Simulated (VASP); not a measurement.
The system is YAl2N3.

```
CELL_PARAMETERS angstrom
4.64511 0.00000 0.00000
-2.32256 4.02279 0.00000
0.00000 0.00000 4.49928
ATOMIC_POSITIONS crystal
Y 0.00000 0.00000 0.50000
Al 0.33333 0.66667 0.50000
Al 0.66667 0.33333 0.50000
N 0.50000 0.00000 0.00000
N 0.00000 0.50000 0.00000
N 0.50000 0.50000 0.00000
```

The cell was generated, and may not be a known phase.

| Quantity | Value |
| --- | --- |
| Program | VASP 6.6.1 |
| Task | relaxation of cell and atoms |
| Functional | PBE |
| Potentials or basis | VASP PAW PBE potentials, release 64 (Y_sv, Al, N) |
| Cutoff | 600 eV |
| k mesh | 3 × 3 × 3 |
| Occupations | gaussian, width 0.15 eV |
| Spin | no spin polarisation |

At the start: pressure -1.8 GPa; volume 14.01 Å³/atom.

Problem. Where does the relaxation end?

Solution. Over 11 steps the energy falls by 1991.8 meV/atom and the volume is 10.97 Å³/atom (-21.7 %); space group P6/mmm (No. 191, to 0.1 Å) before and after.

The path:
| step | energy change (eV) | largest force (eV/Å) | pressure (GPa) | volume (Å³) |
| --- | --- | --- | --- | --- |
| 1 | 0.0000 | 0.0000 | -1.77 | 84.07 |
| 2 | -2.7836 | 0.0000 | -6.59 | 81.49 |
| 3 | -11.0776 | 0.0000 | 10.05 | 64.33 |
| 4 | -9.4156 | 0.0000 | -14.41 | 73.60 |
| 5 | -11.8910 | 0.0000 | -6.59 | 68.47 |
| 6 | -11.9037 | 0.0000 | -4.93 | 67.96 |
| 7 | -11.8334 | 0.0000 | 9.75 | 62.76 |
| 8 | -11.9331 | 0.0000 | -0.29 | 66.08 |
| 9 | -11.9472 | 0.0000 | -0.32 | 65.88 |
| 10 | -11.8462 | 0.0000 | -0.28 | 65.23 |
| 11 | -11.9509 | 0.0000 | -0.36 | 65.81 |

Final structure:
```xyz
6
Lattice="5.2997 0.0000 0.0000 -2.6498 4.5896 0.0000 0.0000 0.0000 2.7056" Properties=species:S:1:pos:R:3 pbc="T T T"
Y     0.0000    0.0000    1.3528
Al    0.0000    3.0598    1.3528
Al    2.6498    1.5299    1.3528
N     2.6498    0.0000    0.0000
N    -1.3249    2.2948    0.0000
N     1.3249    2.2948    0.0000
```

Caveat: the k points lie up to 0.77 Å⁻¹ apart in the final cell, too coarse for converged energies and pressures of a metal; the volume moved by over 15 % at a fixed basis, so the end points are rough.

Run time: the PBE cell relaxation behind this (6 atoms in its input) took 3.2 min (wall time) on one MPI rank of Intel Xeon 8481C. The command was `mpirun -np 1 vasp_std > vasp.out`. The host was shared with other jobs, which can slow a run.
